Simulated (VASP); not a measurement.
Write the native input for VASP 6.6.1 that does the following.

| Quantity | Value |
| --- | --- |
| Task | relaxation of cell and atoms |
| Functional | PBE |
| Potentials or basis | VASP PAW PBE potentials, release 64 (Si, C) |
| Cutoff | 600 eV |
| k mesh | 8 × 8 × 8 |
| Occupations | gaussian, width 0.1 eV |
| Spin | no spin polarisation |
| Dipole correction | no |
| Further INCAR settings | ALGO = Normal; EDIFF = 1e-06; IBRION = 2; EDIFFG = -0.04; NSW = 90; ISIF = 3 |

The structure of SiC3 lies in POSCAR:

```
SiC3
1.0
   -1.6167369468      1.6167369468      3.6114124006
    1.6167369468     -1.6167369468      3.6114124006
    1.6167369468      1.6167369468     -3.6114124006
Si C
1 3
Direct
    0.0000000000      0.0000000000      0.0000000000
    0.5000000000      0.5000000000      0.0000000000
    0.2500000000      0.7500000000      0.5000000000
    0.7500000000      0.2500000000      0.5000000000
```

One way to write it, as run:

INCAR

```
ALGO = Normal
EDIFF = 1E-6
EDIFFG = -0.04
ENCUT = 600
GGA = PE
IBRION = 2
ISIF = 3
ISMEAR = 0
LASPH = True
LCHARG = False
LREAL = False
LWAVE = False
NELM = 80
NSW = 90
PREC = Accurate
SIGMA = 0.1
```

KPOINTS

```
k-points
0
Gamma
  8 8 8
```

Potentials or basis: VASP PAW PBE potentials, release 64 (Si, C).

The run is started by

```sh
$ cat potpaw_PBE.64/Si/POTCAR potpaw_PBE.64/C/POTCAR > POTCAR
$ mpirun -np 1 vasp_std > vasp.out
```

It gave:

```yaml
Relaxed_volume: 9.26 Å³/atom
Relaxed_cell: a = 5.945 Å, b = 5.945 Å, c = 5.945 Å, α = 155.16°, β = 155.16°, γ = 35.41°
Space_group_after_relaxing_to_0.1_Å: I4/mmm (No. 139)
Energy_gained_by_relaxing: 864.9 meV/atom
Ionic_steps: 32
Pressure_after_relaxing: 0.0 GPa
Band_gap_on_the_k_mesh: zero (bands 8 and 9 overlap by 1.21 eV)
```

Caveat: a cell axis changed by over 15 % at a fixed basis, so the end point is rough.

It took 16 min on 1 thread of Intel(R) Xeon(R) Platinum 8488C (Sapphire Rapids), on a shared host, peak memory 0.23 GiB.
